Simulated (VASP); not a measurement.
# In2SbSe3 (P6/mmm) in VASP: further runs

Runs on In2SbSe3. Level: PBE. Tasks: single point.

Everything below comes from runs of VASP 6.6.1. Logs are shortened: lines on timing, memory, paths and dates and some standing lists are left out, and cuts for length are marked.

### Step 1. The cell of the first run

It takes space group P6/mmm (No. 191, hexagonal). Conventional cell: a = 6.487 Å, b = 6.487 Å, c = 4.393 Å, α = 90.00°, β = 90.00°, γ = 120.00°. In (site symmetry -6m2) has 6 Se at 2.89 Å and 3 In at 3.75 Å and 3 Sb at 3.75 Å within 3.8 Å. Sb (site symmetry 6/mmm) has 6 In at 3.75 Å and 12 Se at 3.92 Å and 2 Sb at 4.39 Å within 4.9 Å. Within 4.0 Å of Se (site symmetry mmm) lie 4 In at 2.89 Å and 4 Se at 3.24 Å and 4 Sb at 3.92 Å.

The cell was generated, and may not be a known phase.

### Step 2. Single point, PBE

Contents of INCAR:

```
  ALGO = Normal
  EDIFF = 1E-6
  ENCUT = 520
  GGA = PE
  ISIF = 2
  ISMEAR = 0
  LASPH = True
  LCHARG = True
  LELF = True
  LREAL = False
  LVHAR = True
  LWAVE = False
  NBANDS = 34
  NELM = 100
  PREC = Accurate
  SIGMA = 0.1
```

Contents of KPOINTS:

```
k-points
0
Gamma
  3 3 4
```

Contents of POSCAR:

```
In2SbSe3
1.0
    6.4868824900      0.0000000000      0.0000000000
   -3.2434412500      5.6178050300      0.0000000000
    0.0000000000      0.0000000000      4.3925779500
In Sb Se
2 1 3
Direct
    0.3333333300      0.6666666700      0.0000000000
    0.6666666700      0.3333333300      0.0000000000
    0.0000000000      0.0000000000      0.0000000000
    0.5000000000      0.0000000000      0.5000000000
    0.0000000000      0.5000000000      0.5000000000
    0.5000000000      0.5000000000      0.5000000000
```

Potentials or basis: VASP PAW PBE potentials, release 64 (In_d, Sb, Se).

Run with:

```console
> cat potpaw_PBE.64/In_d/POTCAR potpaw_PBE.64/Sb/POTCAR potpaw_PBE.64/Se/POTCAR > POTCAR
> mpirun -np 1 vasp_std > vasp.out
```

OUTCAR:

```text
EDIFF = 1E-6
   ENCUT = 520
   GGA = PE
   ISIF = 2
   ISMEAR = 0
   LASPH = True
   LREAL = False
   NELM = 100
   PREC = Accurate

 ion  position               nearest neighbor table
   1  0.333  0.667  0.000-   5 2.89   5 2.89   4 2.89   4 2.89   6 2.89   6 2.89   2 3.75   2 3.75
                             3 3.75   3 3.75   3 3.75   2 3.75
   2  0.667  0.333  0.000-   5 2.89   5 2.89   4 2.89   4 2.89   6 2.89   6 2.89   1 3.75   1 3.75
                             3 3.75   3 3.75   3 3.75   1 3.75
   3  0.000  0.000  0.000-   1 3.75   2 3.75   2 3.75   1 3.75   2 3.75   1 3.75
   4  0.500  0.000  0.500-   1 2.89   2 2.89   1 2.89   2 2.89
   5  0.000  0.500  0.500-   1 2.89   2 2.89   1 2.89   2 2.89
   6  0.500  0.500  0.500-   1 2.89   2 2.89   1 2.89   2 2.89

  LATTYP: Found a hexagonal cell.
 ALAT       =     6.4868824900
 C/A-ratio  =     0.6771477604

  Lattice vectors:

 A1 = (   6.4868824900,   0.0000000000,   0.0000000000)
 A2 = (  -3.2434412500,   5.6178050300,   0.0000000000)
 A3 = (   0.0000000000,   0.0000000000,   4.3925779500)

Analysis of symmetry for initial positions (statically):
=====================================================================
 Subroutine PRICEL returns:
 Original cell was already a primitive cell.

 Routine SETGRP: Setting up the symmetry group for a
 hexagonal supercell.

 Subroutine GETGRP returns: Found 24 space group operations
 (whereof 24 operations were pure point group operations)
 out of a pool of 24 trial point group operations.

The static configuration has the point symmetry D_6h.

Analysis of symmetry for dynamics (positions and initial velocities):
=====================================================================
 Subroutine PRICEL returns:
 Original cell was already a primitive cell.

 Routine SETGRP: Setting up the symmetry group for a
 hexagonal supercell.

 Subroutine GETGRP returns: Found 24 space group operations
 (whereof 24 operations were pure point group operations)
 out of a pool of 24 trial point group operations.

The dynamic configuration has the point symmetry D_6h.

 Subroutine INISYM returns: Found 24 space group operations
 (whereof 24 operations are pure point group operations),
 and found     1 'primitive' translations

----------------------------------------------------------------------------------------

                                     Primitive cell
[... 84 lines left out ...]
   LREAL  =      F    real-space projection
   EDIFFG = 0.1E-04   stopping-criterion for IOM
   NSW    =      0    number of steps for IOM
   IBRION =     -1    ionic relax: 0-MD 1-quasi-New 2-CG
   NFREE  =      0    steps in history (QN), initial steepest desc. (CG)
   ISIF   =      2    stress and relaxation
   ISYM   =      2    0-nonsym 1-usesym 2-fastsym
   POTIM  = 0.5000    time-step for ionic-motion
   TEBEG  =    0.0;   TEEND  =   0.0 temperature during run
   PSTRESS=    0.0 pullay stress
   NELECT =      49.0000    total number of electrons
   NUPDOWN=      -1.0000    fix difference up-down
   EMIN   =  10.00;   EMAX   =-10.00  energy-range for DOS
   EFERMI =   0.00;   METHOD = LEGACY
   ISMEAR =     0;   SIGMA  =   0.10  broadening in eV -4-tet -1-fermi 0-gaus
   EFERMI_NEDOS =   21; number of points for ismear=-14 and -15
   IALGO  =     38    algorithm
   IMIX   =      4    mixing-type and parameters
     AMIX     =   0.40;   BMIX     =  1.00
     AMIX_MAG =   1.60;   BMIX_MAG =  1.00
  volume/ion in A,a.u.               =      26.68       180.04
  Fermi-wavevector in a.u.,A,eV,Ry     =   1.103315  2.084963 16.562422  1.217304
  Thomas-Fermi vector in A             =   2.239771
   LORBIT       =      0    0 simple, 1 ext, 2 COOP (PROOUT), +10 PAW based schemes
   GGA     = PE    functional components
   LHFCALC =     F    Hartree Fock is set to
   AEXX    =    0.0000 exact exchange contribution
   IVDW    =     0    specifies the selected vdW correction
   LEPSILON=     F    determine dielectric tensor
   LRPA    =     F    only Hartree local field effects (RPA)
 non-spin polarized calculation
 Gauss-broadening in eV      SIGMA  =   0.10
  energy-cutoff  :      520.00
  volume of cell :      160.07
 maximum number of plane-waves:      4326
   NGX = 25   NGY = 25   NGZ = 17

 number of electron      49.0000003 magnetization

 Free energy of the ion-electron system (eV)
  ---------------------------------------------------
  ext. energy  EPLUGINS =         0.00000000
  ---------------------------------------------------
  free energy    TOTEN  =       -17.66092125 eV

  energy without entropy =      -17.60155207  energy(sigma->0) =      -17.63123666

 E-fermi :   5.2607     XC(G=0):  -9.6639

 val. band max:        5.1535935869   @ k =   0.3333   0.0000   0.2500
 cond. band min:       5.2737483111   @ k =   0.3333   0.0000   0.2500
 fundamental gap:      0.1201547242
 Fermi energy:         5.2606984409

 k-point     1 :       0.0000    0.0000    0.0000
  band No.  band energies     occupation
      1      -9.5619      2.00000
      2      -9.2768      2.00000
      3      -9.2768      2.00000
      4      -9.2436      2.00000
      5      -9.2436      2.00000
      6      -9.2078      2.00000
[... 322 lines left out ...]
     33      11.3348      0.00000
     34      11.3349      0.00000

------------------------ aborting loop because EDIFF is reached ----------------------------------------

  FORCE on cell =-STRESS in cart. coord.  units (eV):
  Direction    XX          YY          ZZ          XY          YZ          ZX
  --------------------------------------------------------------------------------------
  -------------------------------------------------------------------------------------
  Total        1.3452757      1.3452757     -0.5203476     -0.0000000     -0.0000000      0.0000000
  in kB       13.4647941     13.4647941     -5.2081314     -0.0000000     -0.0000000      0.0000000
  external PRESSURE =       7.2404856 kB  Pullay stress =       0.0000000 kB

 VOLUME and BASIS-vectors are now :
 -----------------------------------------------------------------------------
  energy-cutoff  :      520.00
  volume of cell :      160.07
      direct lattice vectors                 reciprocal lattice vectors
     6.486882490  0.000000000  0.000000000     0.154157255  0.089002733  0.000000000
    -3.243441250  5.617805030  0.000000000     0.000000000  0.178005466  0.000000000
     0.000000000  0.000000000  4.392577950     0.000000000  0.000000000  0.227656745

 POSITION                                       TOTAL-FORCE (eV/Angst)
 -----------------------------------------------------------------------------------
     -0.00000      3.74520      0.00000         0.000000     -0.000000      0.000000
      3.24344      1.87260      0.00000        -0.000000      0.000000      0.000000
      0.00000      0.00000      0.00000        -0.000000      0.000000      0.000000
      3.24344      0.00000      2.19629        -0.000000      0.000000      0.000000
     -1.62172      2.80890      2.19629        -0.000000      0.000000      0.000000
      1.62172      2.80890      2.19629        -0.000000      0.000000      0.000000
 -----------------------------------------------------------------------------------
    total drift:                               -0.000000      0.000000     -0.000000

  FREE ENERGIE OF THE ION-ELECTRON SYSTEM (eV)
  ---------------------------------------------------
  free  energy   TOTEN  =       -17.6609212489 eV

  energy  without entropy=      -17.6015520692  energy(sigma->0) =      -17.63123666
```

OSZICAR:

```text
N       E                     dE             d eps       ncg     rms          rms(c)
DAV:   1     0.435116593614E+03    0.43512E+03   -0.20283E+04   612   0.146E+03
DAV:   2     0.347627516307E+02   -0.40035E+03   -0.38037E+03   660   0.373E+02
DAV:   3    -0.154173363743E+02   -0.50180E+02   -0.47956E+02   772   0.140E+02
DAV:   4    -0.181592574275E+02   -0.27419E+01   -0.27039E+01   702   0.326E+01
DAV:   5    -0.182678700480E+02   -0.10861E+00   -0.10854E+00   904   0.691E+00    0.710E+00
DAV:   6    -0.180092570379E+02    0.25861E+00   -0.32423E+00   764   0.141E+01    0.454E+00
DAV:   7    -0.176739128726E+02    0.33534E+00   -0.46964E-01   664   0.312E+00    0.280E+00
DAV:   8    -0.176656773332E+02    0.82355E-02   -0.10560E-01   752   0.183E+00    0.126E+00
DAV:   9    -0.176606978553E+02    0.49795E-02   -0.15486E-02   862   0.912E-01    0.133E-01
DAV:  10    -0.176608626248E+02   -0.16477E-03   -0.13316E-03   722   0.195E-01    0.744E-02
DAV:  11    -0.176609133916E+02   -0.50767E-04   -0.82441E-05   840   0.611E-02    0.258E-02
DAV:  12    -0.176609219728E+02   -0.85812E-05   -0.96253E-06   730   0.217E-02    0.578E-03
DAV:  13    -0.176609212489E+02    0.72383E-06   -0.10701E-06   414   0.878E-03
   1 F= -.17660921E+02 E0= -.17631237E+02  d E =-.593692E-01
```

stdout:

```text
POSCAR found type information on POSCAR InSbSe
 POSCAR found :  3 types and       6 ions
 scaLAPACK will be used
 LDA part: xc-table for (Slater+PW92), standard interpolation
 POSCAR, INCAR and KPOINTS ok, starting setup
 FFT: planning ... GRIDC
 FFT: planning ... GRID_SOFT
 FFT: planning ... GRID
 WAVECAR not read
 entering main loop
```

It took 27 s on 1 thread of Intel Xeon 6975P-C (Granite Rapids), shared host; peak memory 0.29 GiB.

What came out:

- Free energy: -17.6609 eV
- Pressure: 0.7 GPa
- Band gap on the k mesh: zero (an odd number of electrons rules out a gap without spin polarisation)

Caveat: the k points lie up to 0.37 Å⁻¹ apart, too coarse for converged energies and pressures of a metal; spin-orbit coupling is left out, which moves the levels of the heavy elements; an odd number of electrons without spin polarisation forces a metal; a magnetic or distorted state may lie lower.

### Step 3. Single point, PBE

This run uses another cell than the first one, of 28.45 Å³/atom.

Contents of INCAR:

```
SYSTEM = In2SbSe3
PREC = Accurate ; ENCUT = 520
EDIFF = 1E-6 ; ISMEAR = 0
SIGMA = 0.1 ; LREAL = .False.
LASPH = .True. ; NELM = 60
ALGO = Normal ; ISIF = 2
LWAVE = .False. ; LCHARG = .False.
GGA = PE ; NBANDS = 34
```

Contents of KPOINTS:

```
Automatic mesh
0
Gamma
  6 6 8
  0 0 0
```

Contents of POSCAR:

```
In2SbSe3
1.0
    7.3441484637      0.0000000033      0.0000000000
   -3.6720742347      6.3602191371      0.0000000000
    0.0000000000      0.0000000000      3.6545071162
In Sb Se
2 1 3
Direct
    0.3333333333      0.6666666667      0.0000000000
    0.6666666667      0.3333333333      0.0000000000
    0.0000000000      0.0000000000      0.0000000000
    0.5000000000      0.0000000000      0.5000000000
    0.0000000000      0.5000000000      0.5000000000
    0.5000000000      0.5000000000      0.5000000000
```

Potentials or basis: VASP PAW PBE potentials, release 64 (In_d, Sb, Se).

Run with:

```console
> cat potpaw_PBE.64/In_d/POTCAR potpaw_PBE.64/Sb/POTCAR potpaw_PBE.64/Se/POTCAR > POTCAR
> mpirun -np 1 vasp_std > vasp.out
```

OUTCAR:

```text
SYSTEM = In2SbSe3
   PREC = Accurate
   ENCUT = 520
   EDIFF = 1E-6
   ISMEAR = 0
   LREAL = .False.
   LASPH = .True.
   NELM = 60
   ISIF = 2
   GGA = PE

 ion  position               nearest neighbor table
   1  0.333  0.667  0.000-   5 2.80   5 2.80   4 2.80   4 2.80   6 2.80   6 2.80
   2  0.667  0.333  0.000-   5 2.80   5 2.80   4 2.80   4 2.80   6 2.80   6 2.80
   3  0.000  0.000  0.000-
   4  0.500  0.000  0.500-   1 2.80   2 2.80   1 2.80   2 2.80
   5  0.000  0.500  0.500-   1 2.80   2 2.80   1 2.80   2 2.80
   6  0.500  0.500  0.500-   1 2.80   2 2.80   1 2.80   2 2.80

  LATTYP: Found a hexagonal cell.
 ALAT       =     7.3441484637
 C/A-ratio  =     0.4976080119

  Lattice vectors:

 A1 = (   7.3441484637,   0.0000000033,   0.0000000000)
 A2 = (  -3.6720742347,   6.3602191371,   0.0000000000)
 A3 = (   0.0000000000,   0.0000000000,   3.6545071162)

Analysis of symmetry for initial positions (statically):
=====================================================================
 Subroutine PRICEL returns:
 Original cell was already a primitive cell.

 Routine SETGRP: Setting up the symmetry group for a
 hexagonal supercell.

 Subroutine GETGRP returns: Found 24 space group operations
[... 173 lines left out ...]

 E-fermi :   4.2729     XC(G=0):  -9.2770

 val. band max:        4.2600021471   @ k =   0.0000   0.0000   0.3750
 cond. band min:       4.3033184174   @ k =   0.1667   0.1667   0.5000
 fundamental gap:      0.0433162703
 Fermi energy:         4.2728711187

 k-point     1 :       0.0000    0.0000    0.0000
  band No.  band energies     occupation
      1     -10.2213      2.00000
      2     -10.2209      2.00000
      3     -10.2209      2.00000
      4     -10.1655      2.00000
      5     -10.0990      2.00000
      6     -10.0990      2.00000
[... 877 lines left out ...]
     33      10.3775      0.00000
     34      10.7523      0.00000

 [... further k-points ...]
[... 5 lines left out ...]
  --------------------------------------------------------------------------------------
  -------------------------------------------------------------------------------------
  Total        0.0401925      0.0401925      0.0235323      0.0000000     -0.0000000     -0.0000000
  in kB        0.3772364      0.3772364      0.2208681      0.0000000     -0.0000000     -0.0000000
  external PRESSURE =       0.3251137 kB  Pullay stress =       0.0000000 kB

 VOLUME and BASIS-vectors are now :
 -----------------------------------------------------------------------------
  energy-cutoff  :      520.00
  volume of cell :      170.70
      direct lattice vectors                 reciprocal lattice vectors
     7.344148464  0.000000003  0.000000000     0.136162825  0.078613644  0.000000000
    -3.672074235  6.360219137  0.000000000    -0.000000000  0.157227287  0.000000000
     0.000000000  0.000000000  3.654507116     0.000000000  0.000000000  0.273634711

 POSITION                                       TOTAL-FORCE (eV/Angst)
 -----------------------------------------------------------------------------------
     -0.00000      4.24015      0.00000        -0.000000     -0.000000      0.000000
      3.67207      2.12007      0.00000         0.000000      0.000000      0.000000
      0.00000      0.00000      0.00000        -0.000000     -0.000000      0.000000
      3.67207      0.00000      1.82725        -0.000000     -0.000000      0.000000
     -1.83604      3.18011      1.82725        -0.000000     -0.000000      0.000000
      1.83604      3.18011      1.82725        -0.000000     -0.000000      0.000000
 -----------------------------------------------------------------------------------
    total drift:                                0.000000     -0.000000     -0.000000

  FREE ENERGIE OF THE ION-ELECTRON SYSTEM (eV)
  ---------------------------------------------------
  free  energy   TOTEN  =       -19.0344077044 eV

  energy  without entropy=      -19.0166467529  energy(sigma->0) =      -19.02552723
```

stdout:

```text
POSCAR found type information on POSCAR InSbSe
 POSCAR found :  3 types and       6 ions
 scaLAPACK will be used
 LDA part: xc-table for (Slater+PW92), standard interpolation
 POSCAR, INCAR and KPOINTS ok, starting setup
 FFT: planning ... GRIDC
 FFT: planning ... GRID_SOFT
 FFT: planning ... GRID
 WAVECAR not read
 entering main loop
```

Wall time 1.8 min (1 thread of Intel Xeon 6975P-C (Granite Rapids), shared host); peak memory 0.41 GiB.

What came out:

| Item | Value |
| --- | --- |
| Free energy | -19.0344 eV |
| Pressure | 0.0 GPa |
| Band gap on the k mesh | zero (an odd number of electrons rules out a gap without spin polarisation) |

Levels at points of the mesh, in eV from the Fermi level:
```csv
k point,band 22,band 23,band 24,band 25,band 26,band 27,band 28,band 29
"(0.00, 0.00, 0.00)",-0.50,-0.21,-0.21,0.83,0.83,2.63,2.92,2.92
"(0.50, 0.00, 0.00)",-0.83,-0.74,-0.21,0.51,0.65,2.24,2.56,4.18
"(0.00, 0.00, 0.50)",-2.09,-0.50,-0.50,-0.22,-0.22,0.04,2.52,3.38
"(0.50, 0.00, 0.50)",-1.23,-1.16,-0.67,-0.11,0.05,0.19,0.66,2.73
```

Caveat: spin-orbit coupling is left out, which moves the levels of the heavy elements; an odd number of electrons without spin polarisation forces a metal; a magnetic or distorted state may lie lower.

The gap in the log of VASP goes by the Fermi energy; the results here count the filled bands.